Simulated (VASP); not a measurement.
# TePdS in VASP: single point with HSE06

Aim: the single point of TePdS with HSE06.

Everything below comes from runs of VASP 6.6.1. Logs are shortened: lines on timing, memory, paths and dates and some standing lists are left out, and cuts for length are marked.

## Step 1: The cell of the first run

The cell holds a slab with vacuum, 3 atoms: a = 3.989 Å, b = 3.989 Å, c = 30.655 Å, α = 90.00°, β = 90.00°, γ = 120.00°.

## Step 2: Single point, HSE06

POSCAR

```
TePdS
1.0
    3.9885839222      0.0000000000      0.0000000000
   -1.9942919611      3.4542150017      0.0000000000
    0.0000000000      0.0000000000     30.6553102384
Pd S Te
1 1 1
Direct
    0.3333333333      0.6666666667      0.2943292220
    0.6666666667      0.3333333333      0.3331504490
    0.6666666667      0.3333333333      0.2532812735
```

INCAR.step1

```
PREC = Accurate ; ENCUT = 520
EDIFF = 1E-5 ; ISMEAR = 0
SIGMA = 0.01 ; LREAL = F
LASPH = T ; NELM = 100
ALGO = Normal ; ISIF = 2
LWAVE = T ; LCHARG = F
LDIPOL = T ; IDIPOL = 3
DIPOL = 0.5 0.5 0.294 ; NBANDS = 18
GGA = PE
```

INCAR.step2

```
PREC = Accurate ; ENCUT = 520
EDIFF = 1E-7 ; ISMEAR = 0
SIGMA = 0.01 ; LREAL = F
LASPH = T ; NELM = 100
ALGO = Normal ; ISIF = 2
LWAVE = F ; LCHARG = F
LDIPOL = T ; IDIPOL = 3
DIPOL = 0.5 0.5 0.294 ; GGA = PE
LHFCALC = T ; HFSCREEN = 0.2079
PRECFOCK = Normal ; NBANDS = 18
ISTART = 1
```

KPOINTS

```
Automatic mesh
0
Gamma
  6 6 1
```

Potentials or basis: VASP PAW PBE potentials, release 64 (Pd, S, Te).

Started as:

```console
$ cat potpaw_PBE.64/Pd/POTCAR potpaw_PBE.64/S/POTCAR potpaw_PBE.64/Te/POTCAR > POTCAR
$ cp INCAR.step1 INCAR
$ mpirun -np 1 vasp_std > vasp.out
$ cp INCAR.step2 INCAR
$ mpirun -np 1 vasp_std > vasp.out
```

OUTCAR:

```text
PREC = Accurate
   ENCUT = 520
   EDIFF = 1E-7
   ISMEAR = 0
   LREAL = F
   LASPH = T
   NELM = 100
   ISIF = 2
   GGA = PE
   LHFCALC = T
   HFSCREEN = 0.2079
   PRECFOCK = Normal
   ISTART = 1

 ion  position               nearest neighbor table
   1  0.333  0.667  0.294-   2 2.59   2 2.59   2 2.59   3 2.62   3 2.62   3 2.62
   2  0.667  0.333  0.333-   3 2.45   1 2.59   1 2.59   1 2.59
   3  0.667  0.333  0.253-   2 2.45   1 2.62   1 2.62   1 2.62

  LATTYP: Found a hexagonal cell.
 ALAT       =     3.9885839222
 C/A-ratio  =     7.6857628763

  Lattice vectors:

 A1 = (   3.9885839222,   0.0000000000,   0.0000000000)
 A2 = (  -1.9942919611,   3.4542150017,   0.0000000000)
 A3 = (   0.0000000000,   0.0000000000,  30.6553102384)

Analysis of symmetry for initial positions (statically):
=====================================================================
 Subroutine PRICEL returns:
 Original cell was already a primitive cell.

 Routine SETGRP: Setting up the symmetry group for a
 hexagonal supercell.

 Subroutine GETGRP returns: Found  6 space group operations
 (whereof  6 operations were pure point group operations)
 out of a pool of 24 trial point group operations.

The static configuration has the point symmetry C_3v.

Analysis of symmetry for dynamics (positions and initial velocities):
=====================================================================
 Subroutine PRICEL returns:
 Original cell was already a primitive cell.

 Routine SETGRP: Setting up the symmetry group for a
 hexagonal supercell.

 Subroutine GETGRP returns: Found  6 space group operations
 (whereof  6 operations were pure point group operations)
 out of a pool of 24 trial point group operations.

The dynamic configuration has the point symmetry C_3v.

 Subroutine INISYM returns: Found  6 space group operations
 (whereof  6 operations are pure point group operations),
 and found     1 'primitive' translations

----------------------------------------------------------------------------------------

                                     Primitive cell

  volume of cell :     422.3513

  direct lattice vectors                    reciprocal lattice vectors
     3.988583922  0.000000000  0.000000000     0.250715547  0.144750689  0.000000000
    -1.994291961  3.454215002  0.000000000     0.000000000  0.289501377  0.000000000
     0.000000000  0.000000000 30.655310238     0.000000000  0.000000000  0.032620776

  length of vectors
     3.988583922  3.988583922 30.655310238     0.289501377  0.289501377  0.032620776

  position of ions in fractional coordinates (direct lattice)
     0.333333333  0.666666667  0.294329222
     0.666666667  0.333333333  0.333150449
     0.666666667  0.333333333  0.253281274

  ion indices of the primitive-cell ions
   primitive index   ion index
                 1           1
                 2           2
                 3           3

----------------------------------------------------------------------------------------

 KPOINTS: Automatic mesh

Automatic generation of k-mesh.
 Grid dimensions read from file:
 generate k-points for:    6    6    1

 Generating k-lattice:

  Cartesian coordinates                     Fractional coordinates (reciprocal lattice)
     0.041785925  0.024125115  0.000000000     0.166666667  0.000000000  0.000000000
     0.000000000  0.048250230  0.000000000     0.000000000  0.166666667  0.000000000
     0.000000000  0.000000000  0.032620776     0.000000000  0.000000000  1.000000000

  Length of vectors
     0.048250230  0.048250230  0.032620776

  Shift w.r.t. Gamma in fractional coordinates (k-lattice)
     0.000000000  0.000000000  0.000000000

 Subroutine IBZKPT returns following result:
 ===========================================

 Found      7 irreducible k-points:

 Following reciprocal coordinates:
            Coordinates               Weight
  0.000000  0.000000  0.000000      1.000000
  0.166667 -0.000000  0.000000      6.000000
  0.333333 -0.000000  0.000000      6.000000
  0.500000 -0.000000  0.000000      3.000000
  0.166667  0.166667  0.000000      6.000000
  0.333333  0.166667  0.000000     12.000000
  0.333333  0.333333  0.000000      2.000000
   k-points           NKPTS =      7   k-points in BZ     NKDIM =     36   number of bands    NBANDS=     18
   number of dos      NEDOS =    301   number of ions     NIONS =      3
   total plane-waves  NPLWV = 216000
   dimension x,y,z NGX =    30 NGY =   30 NGZ =  240
   dimension x,y,z NGXF=    60 NGYF=   60 NGZF=  480
   ions per type =               1   1   1
   NGX,Y,Z   is equivalent  to a cutoff of  12.50, 12.50, 13.02 a.u.
   NGXF,Y,Z  is equivalent  to a cutoff of  25.01, 25.01, 26.03 a.u.
 SYSTEM =  unknown system
   PREC   = accura    normal or accurate (medium, high low for compatibility)
   ISTART =      1    job   : 0-new  1-cont  2-samecut
   ICHARG =      0    charge: 1-file 2-atom 10-const
   ISPIN  =      1    spin polarized calculation?
   LNONCOLLINEAR =      F non collinear calculations
   LSORBIT =      F    spin-orbit coupling
   LASPH  =      T    aspherical Exc in radial PAW
   ENCUT  =  520.0 eV  38.22 Ry    6.18 a.u.   7.42  7.42 57.00*2*pi/ulx,y,z
   NELM   =    100;   NELMIN=  2; NELMDL=  0     # of ELM steps
   EDIFF  = 0.1E-06   stopping-criterion for ELM
   LREAL  =      F    real-space projection
   EDIFFG = 0.1E-05   stopping-criterion for IOM
   NSW    =      0    number of steps for IOM
   IBRION =     -1    ionic relax: 0-MD 1-quasi-New 2-CG
   NFREE  =      0    steps in history (QN), initial steepest desc. (CG)
   ISIF   =      2    stress and relaxation
   ISYM   =      3    0-nonsym 1-usesym 2-fastsym
   POTIM  = 0.5000    time-step for ionic-motion
   TEBEG  =    0.0;   TEEND  =   0.0 temperature during run
   PSTRESS=    0.0 pullay stress
   NELECT =      22.0000    total number of electrons
   NUPDOWN=      -1.0000    fix difference up-down
   EMIN   =  10.00;   EMAX   =-10.00  energy-range for DOS
   EFERMI =   0.00;   METHOD = LEGACY
   ISMEAR =     0;   SIGMA  =   0.01  broadening in eV -4-tet -1-fermi 0-gaus
   EFERMI_NEDOS =   21; number of points for ismear=-14 and -15
   IALGO  =     38    algorithm
   IMIX   =      1    mixing-type and parameters
     AMIX     =   0.40;   BMIX     =  1.00
     AMIX_MAG =   1.60;   BMIX_MAG =  1.00
  volume/ion in A,a.u.               =     140.78       950.06
  Fermi-wavevector in a.u.,A,eV,Ry     =   0.611399  1.155376  5.085970  0.373808
  Thomas-Fermi vector in A             =   1.667309
   LORBIT       =      0    0 simple, 1 ext, 2 COOP (PROOUT), +10 PAW based schemes
   GGA     = PE    functional components
   LHFCALC =     T    Hartree Fock is set to
   PRECFOCK=normal    Normal, Fast or Accurate (Low or Medium for compatibility)
   ENCUT4O =  -1.0   cutoff for four orbital integrals eV
   NKREDX  =     1    reduce k-point grid by
   NKREDY  =     1    reduce k-point grid by
   NKREDZ  =     1    reduce k-point grid by
   AEXX    =    0.2500 exact exchange contribution
   HFSCREEN=    0.2079 screening length (either q_TF or 0.3 A-1)
   HFSCREENC=   0.2079 screening length for correlation (either q_TF or 0.3 A-1)
   ENCUTFOCK=  -1.0 apply spherical cutoff to Coloumb kernel
   IVDW    =     0    specifies the selected vdW correction
   LEPSILON=     F    determine dielectric tensor
   LRPA    =     F    only Hartree local field effects (RPA)
 non-spin polarized calculation
 Gauss-broadening in eV      SIGMA  =   0.01
  energy-cutoff  :      520.00
  volume of cell :      422.35
 maximum number of plane-waves:     11435
 NGX is ok and might be reduce to    30
  NGX = 24; NGY = 24; NGZ =180

 number of electron      22.0000002 magnetization

 dipolmoment           0.000000      0.000000      0.118085 electrons x Angstroem

 Free energy of the ion-electron system (eV)
  ---------------------------------------------------
  ext. energy  EPLUGINS =         0.00000000
  ---------------------------------------------------
  free energy    TOTEN  =       -15.34960498 eV

  energy without entropy =      -15.34960498  energy(sigma->0) =      -15.34960498

 E-fermi :  -2.0831     XC(G=0):  -1.8538

 val. band max:       -2.1240910635   @ k =   0.0000   0.0000   0.0000
 cond. band min:      -2.0417224270   @ k =   0.3333   0.3333   0.0000
 fundamental gap:      0.0823686365
 Fermi energy:        -2.0831080988

 k-point     1 :       0.0000    0.0000    0.0000
  band No.  band energies     occupation
      1     -18.8291      2.00000
      2     -15.2856      2.00000
      3      -8.9987      2.00000
      4      -8.5861      2.00000
      5      -8.5861      2.00000
      6      -7.0338      2.00000
[... 10 lines left out ...]
     17       1.9428      0.00000
     18       2.2597      0.00000

 k-point     2 :       0.1667   -0.0000    0.0000
  band No.  band energies     occupation
      1     -18.6927      2.00000
      2     -15.1864      2.00000
      3      -8.9905      2.00000
      4      -8.5758      2.00000
      5      -8.3914      2.00000
      6      -7.1971      2.00000
[... 10 lines left out ...]
     17       2.2665      0.00000
     18       2.6436      0.00000

 k-point     3 :       0.3333   -0.0000    0.0000
  band No.  band energies     occupation
      1     -18.4044      2.00000
      2     -14.9596      2.00000
      3      -9.2176      2.00000
      4      -8.2338      2.00000
      5      -7.8912      2.00000
      6      -7.4890      2.00000
[... 10 lines left out ...]
     17       3.0250      0.00000
     18       3.5592      0.00000

 k-point     4 :       0.5000   -0.0000    0.0000
  band No.  band energies     occupation
      1     -18.2519      2.00000
      2     -14.8266      2.00000
      3      -9.3338      2.00000
      4      -8.1258      2.00000
      5      -7.6358      2.00000
      6      -7.5076      2.00000
[... 10 lines left out ...]
     17       3.8986      0.00000
     18       4.0970      0.00000

 k-point     5 :       0.1667    0.1667    0.0000
  band No.  band energies     occupation
      1     -18.4792      2.00000
      2     -15.0208      2.00000
      3      -9.1004      2.00000
      4      -8.3693      2.00000
      5      -8.0229      2.00000
      6      -7.5798      2.00000
[... 10 lines left out ...]
     17       2.9200      0.00000
     18       3.2884      0.00000

 k-point     6 :       0.3333    0.1667    0.0000
  band No.  band energies     occupation
      1     -18.2552      2.00000
      2     -14.8282      2.00000
      3      -9.1125      2.00000
      4      -8.1122      2.00000
      5      -7.9963      2.00000
      6      -7.5603      2.00000
[... 10 lines left out ...]
     17       3.7293      0.00000
     18       4.2202      0.00000

 k-point     7 :       0.3333    0.3333    0.0000
  band No.  band energies     occupation
      1     -18.1811      2.00000
      2     -14.7578      2.00000
      3      -8.6021      2.00000
      4      -8.4555      2.00000
      5      -7.9467      2.00000
      6      -7.7287      2.00000
[... 10 lines left out ...]
     17       4.8234      0.00000
     18       4.8420      0.00000

------------------------ aborting loop because EDIFF is reached ----------------------------------------

 vacuum level on the upper side and lower side of the slab       (xc-potential included)         0.642        -0.894

  FORCE on cell =-STRESS in cart. coord.  units (eV):
  Direction    XX          YY          ZZ          XY          YZ          ZX
  --------------------------------------------------------------------------------------
  -------------------------------------------------------------------------------------
  Total       -0.4489478     -0.4489478     -1.0427149      0.0000000      0.0000000      0.0000000
  in kB       -1.7030703     -1.7030703     -3.9555086      0.0000000      0.0000000      0.0000000
  external PRESSURE =      -2.4538831 kB  Pullay stress =       0.0000000 kB

 VOLUME and BASIS-vectors are now :
 -----------------------------------------------------------------------------
  energy-cutoff  :      520.00
  volume of cell :      422.35
      direct lattice vectors                 reciprocal lattice vectors
     3.988583922  0.000000000  0.000000000     0.250715547  0.144750689  0.000000000
    -1.994291961  3.454215002  0.000000000     0.000000000  0.289501377  0.000000000
     0.000000000  0.000000000 30.655310238     0.000000000  0.000000000  0.032620776

 POSITION                                       TOTAL-FORCE (eV/Angst)
 -----------------------------------------------------------------------------------
     -0.00000      2.30281      9.02275         0.000000     -0.000000      0.118492
      1.99429      1.15141     10.21283         0.000000      0.000000     -0.488936
      1.99429      1.15141      7.76442        -0.000000      0.000000      0.370444
 -----------------------------------------------------------------------------------
    total drift:                                0.000000     -0.000000     -0.000418

  FREE ENERGIE OF THE ION-ELECTRON SYSTEM (eV)
  ---------------------------------------------------
  free  energy   TOTEN  =       -15.3496049778 eV

  energy  without entropy=      -15.3496049777  energy(sigma->0) =      -15.34960498

 vacuum level on the upper side and lower side of the slab         2.423         0.859
```

Wall time 59 min (1 thread of Intel Xeon 8259CL, shared host); peak memory 0.74 GiB.

Results:

```yaml
Free_energy: -15.3496 eV
Largest_force: 0.489 eV/Å
Band_gap_on_the_k_mesh: 0.08 eV (least direct gap 0.63 eV)
```

Forces on the atoms (eV/Å):
```
Pd   0.000  0.000  0.118
S    0.000  0.000 -0.489
Te   0.000  0.000  0.370
```

Caveat: the PAW data sets were made with another functional, which shifts forces and pressure a little; spin-orbit coupling is left out, which moves the levels of the heavy elements.
